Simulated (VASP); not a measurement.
# Sb2O (P6_3mc) in VASP: single point with PBE

Aim: the single point of Sb2O with PBE.

Everything below comes from runs of VASP 6.6.1. Logs are shortened: lines on timing, memory, paths and dates and some standing lists are left out, and cuts for length are marked.

### Step 1. The cell of the first run

It takes space group P6_3mc (No. 186, hexagonal). The conventional cell has a = 4.240 Å, b = 4.240 Å, c = 8.725 Å, α = 90.00°, β = 90.00°, γ = 120.00°. Within 3.3 Å of Sb (site symmetry 3m) lie 3 O at 2.52 Å and 4 Sb at 2.87 Å. Within 3.8 Å of Sb (site symmetry 3m) lie 4 Sb at 2.87 Å and 6 O at 3.21 to 3.35 Å. O (site symmetry 3m) has 9 Sb at 2.52 to 3.35 Å within 3.4 Å.

The cell was generated, and may not be a known phase.

### Step 2. Single point, PBE

Contents of INCAR:

```
  PREC = Accurate
  ENCUT = 600
  EDIFF = 1E-6
  ISMEAR = 0
  SIGMA = 0.2
  LREAL = False
  LASPH = True
  NELM = 120
  ALGO = Normal
  ISIF = 2
  LWAVE = False
  LCHARG = True
  GGA = PE
  LELF = True
  LVHAR = True
  NBANDS = 25
  GGA_COMPAT = False
```

Contents of KPOINTS:

```
Automatic mesh
0
Gamma
  4 4 2
```

Contents of POSCAR:

```
Sb2O
1.0
    4.2399164398     -0.0000000025      0.0000000000
   -2.1199582177      3.6718753480      0.0000000000
    0.0000000000      0.0000000000      8.7245052290
Sb O
4 2
Direct
    0.3333333333      0.6666666667      0.0302540898
    0.6666666667      0.3333333333      0.5302540898
    0.3333333333      0.6666666667      0.3592556641
    0.6666666667      0.3333333333      0.8592556641
    0.0000000000      0.0000000000      0.0976800161
    0.0000000000      0.0000000000      0.5976800161
```

Potentials or basis: VASP PAW PBE potentials, release 64 (Sb, O).

Launch:

```console
$ cat potpaw_PBE.64/Sb/POTCAR potpaw_PBE.64/O/POTCAR > POTCAR
$ mpirun -np 1 vasp_std > vasp.out
```

OUTCAR:

```text
PREC = Accurate
   ENCUT = 600
   EDIFF = 1E-6
   ISMEAR = 0
   LREAL = False
   LASPH = True
   NELM = 120
   ISIF = 2
   GGA = PE

 ion  position               nearest neighbor table
   1  0.333  0.667  0.030-   5 2.52   5 2.52   5 2.52   4 2.87   4 2.87   4 2.87   3 2.87
   2  0.667  0.333  0.530-   6 2.52   6 2.52   6 2.52   3 2.87   3 2.87   3 2.87   4 2.87
   3  0.333  0.667  0.359-   2 2.87   2 2.87   2 2.87   1 2.87
   4  0.667  0.333  0.859-   1 2.87   1 2.87   1 2.87   2 2.87
   5  0.000  0.000  0.098-   1 2.52   1 2.52   1 2.52
   6  0.000  0.000  0.598-   2 2.52   2 2.52   2 2.52

  LATTYP: Found a hexagonal cell.
 ALAT       =     4.2399164398
 C/A-ratio  =     2.0577068800

  Lattice vectors:

 A1 = (   4.2399164398,  -0.0000000025,   0.0000000000)
 A2 = (  -2.1199582177,   3.6718753480,   0.0000000000)
 A3 = (   0.0000000000,   0.0000000000,   8.7245052290)

Analysis of symmetry for initial positions (statically):
=====================================================================
 Subroutine PRICEL returns:
 Original cell was already a primitive cell.

 Routine SETGRP: Setting up the symmetry group for a
 hexagonal supercell.

 Subroutine GETGRP returns: Found 12 space group operations
 (whereof  6 operations were pure point group operations)
 out of a pool of 24 trial point group operations.

The static configuration has the point symmetry C_3v.
 The point group associated with its full space group is C_6v.

Analysis of symmetry for dynamics (positions and initial velocities):
=====================================================================
 Subroutine PRICEL returns:
 Original cell was already a primitive cell.

 Routine SETGRP: Setting up the symmetry group for a
 hexagonal supercell.

 Subroutine GETGRP returns: Found 12 space group operations
 (whereof  6 operations were pure point group operations)
 out of a pool of 24 trial point group operations.

The dynamic configuration has the point symmetry C_3v.
 The point group associated with its full space group is C_6v.

 Subroutine INISYM returns: Found 12 space group operations
 (whereof  6 operations are pure point group operations),
 and found     1 'primitive' translations

----------------------------------------------------------------------------------------

                                     Primitive cell

  volume of cell :     135.8270

  direct lattice vectors                    reciprocal lattice vectors
     4.239916440 -0.000000003  0.000000000     0.235853705  0.136170200  0.000000000
[... 83 lines left out ...]
   ISIF   =      2    stress and relaxation
   ISYM   =      2    0-nonsym 1-usesym 2-fastsym
   POTIM  = 0.5000    time-step for ionic-motion
   TEBEG  =    0.0;   TEEND  =   0.0 temperature during run
   PSTRESS=    0.0 pullay stress
   NELECT =      32.0000    total number of electrons
   NUPDOWN=      -1.0000    fix difference up-down
   EMIN   =  10.00;   EMAX   =-10.00  energy-range for DOS
   EFERMI =   0.00;   METHOD = LEGACY
   ISMEAR =     0;   SIGMA  =   0.20  broadening in eV -4-tet -1-fermi 0-gaus
   EFERMI_NEDOS =   21; number of points for ismear=-14 and -15
   IALGO  =     38    algorithm
   IMIX   =      4    mixing-type and parameters
     AMIX     =   0.40;   BMIX     =  1.00
     AMIX_MAG =   1.60;   BMIX_MAG =  1.00
  volume/ion in A,a.u.               =      22.64       152.77
  Fermi-wavevector in a.u.,A,eV,Ry     =   1.011105  1.910711 13.909682  1.022333
  Thomas-Fermi vector in A             =   2.144134
   LORBIT       =      0    0 simple, 1 ext, 2 COOP (PROOUT), +10 PAW based schemes
   GGA     = PE    functional components
   LHFCALC =     F    Hartree Fock is set to
   AEXX    =    0.0000 exact exchange contribution
   IVDW    =     0    specifies the selected vdW correction
   LEPSILON=     F    determine dielectric tensor
   LRPA    =     F    only Hartree local field effects (RPA)
 non-spin polarized calculation
 Gauss-broadening in eV      SIGMA  =   0.20
  energy-cutoff  :      600.00
  volume of cell :      135.83
 maximum number of plane-waves:      4613
 NGX is ok and might be reduce to    36

 number of electron      32.0000003 magnetization

 Free energy of the ion-electron system (eV)
  ---------------------------------------------------
  ext. energy  EPLUGINS =         0.00000000
  ---------------------------------------------------
  free energy    TOTEN  =       -25.82161611 eV

  energy without entropy =      -25.76218588  energy(sigma->0) =      -25.79190099

 E-fermi :   6.1769     XC(G=0):  -9.6424

 val. band max:        6.0429063766   @ k =   0.2500   0.0000   0.0000
 cond. band min:       6.2082516157   @ k =   0.5000   0.0000   0.0000
 fundamental gap:      0.1653452391
 Fermi energy:         6.1768882939

 k-point     1 :       0.0000    0.0000    0.0000
  band No.  band energies     occupation
      1     -10.7782      2.00000
      2     -10.6850      2.00000
      3      -5.1588      2.00000
      4      -4.7102      2.00000
      5      -1.7032      2.00000
      6       1.5785      2.00000
[... 213 lines left out ...]
     24      11.4493      0.00000
     25      12.8220      0.00000

------------------------ aborting loop because EDIFF is reached ----------------------------------------

  FORCE on cell =-STRESS in cart. coord.  units (eV):
  Direction    XX          YY          ZZ          XY          YZ          ZX
  --------------------------------------------------------------------------------------
  -------------------------------------------------------------------------------------
  Total       -0.1486240     -0.1486240      0.1201216     -0.0000000      0.0000000     -0.0000000
  in kB       -1.7531269     -1.7531269      1.4169211     -0.0000000      0.0000000     -0.0000000
  external PRESSURE =      -0.6964442 kB  Pullay stress =       0.0000000 kB

 VOLUME and BASIS-vectors are now :
 -----------------------------------------------------------------------------
  energy-cutoff  :      600.00
  volume of cell :      135.83
      direct lattice vectors                 reciprocal lattice vectors
     4.239916440 -0.000000003  0.000000000     0.235853705  0.136170200  0.000000000
    -2.119958218  3.671875348  0.000000000     0.000000000  0.272340400  0.000000000
     0.000000000  0.000000000  8.724505229     0.000000000  0.000000000  0.114619680

 POSITION                                       TOTAL-FORCE (eV/Angst)
 -----------------------------------------------------------------------------------
      0.00000      2.44792      0.26395         0.000000     -0.000000     -0.008618
      2.11996      1.22396      4.62620        -0.000000      0.000000     -0.008618
      0.00000      2.44792      3.13433        -0.000000      0.000000      0.021600
      2.11996      1.22396      7.49658        -0.000000      0.000000      0.021600
      0.00000      0.00000      0.85221        -0.000000      0.000000     -0.012982
      0.00000      0.00000      5.21446        -0.000000     -0.000000     -0.012982
 -----------------------------------------------------------------------------------
    total drift:                                0.000000      0.000000      0.000262

  FREE ENERGIE OF THE ION-ELECTRON SYSTEM (eV)
  ---------------------------------------------------
  free  energy   TOTEN  =       -25.8216161091 eV

  energy  without entropy=      -25.7621858796  energy(sigma->0) =      -25.79190099
```

Wall time 67 s (1 thread of Intel Xeon (Emerald Rapids), shared host); peak memory 0.28 GiB.

Results:

| Property | Result |
| --- | --- |
| Free energy | -25.8216 eV |
| Pressure | -0.1 GPa |
| Largest force | 0.022 eV/Å |
| Band gap on the k mesh | zero (bands 16 and 17 overlap by 0.48 eV) |

Forces in eV/Å, atoms in the order of the input:
```
Sb   0.000  0.000 -0.009
Sb   0.000  0.000 -0.009
Sb   0.000  0.000  0.022
Sb   0.000  0.000  0.022
O    0.000  0.000 -0.013
O    0.000  0.000 -0.013
```

Stress tensor (GPa, compression positive):
```
-0.18  0.00  0.00
 0.00 -0.18  0.00
 0.00  0.00  0.14
```

Levels at points of the mesh, in eV from the Fermi level:
```tsv
k point	band 12	band 13	band 14	band 15	band 16	band 17	band 18	band 19	band 20	band 21
(0.00, 0.00, 0.00)	-1.50	-0.98	-0.98	-0.44	-0.42	-0.42	0.64	1.96	2.76	2.76
(0.50, 0.00, 0.00)	-1.90	-1.80	-0.70	-0.34	0.03	0.61	0.82	2.08	2.69	3.87
(0.00, 0.00, 0.50)	-1.78	-0.75	-0.75	-0.75	-0.75	0.27	0.27	2.15	2.15	3.31
(0.50, 0.00, 0.50)	-2.11	-1.25	-1.25	-0.29	-0.29	0.27	0.27	3.08	3.08	4.49
```

Caveat: the k points lie up to 0.43 Å⁻¹ apart; spin-orbit coupling is left out, which moves the levels of the heavy elements.

The gap in the log of VASP goes by the Fermi energy; the results here count the filled bands.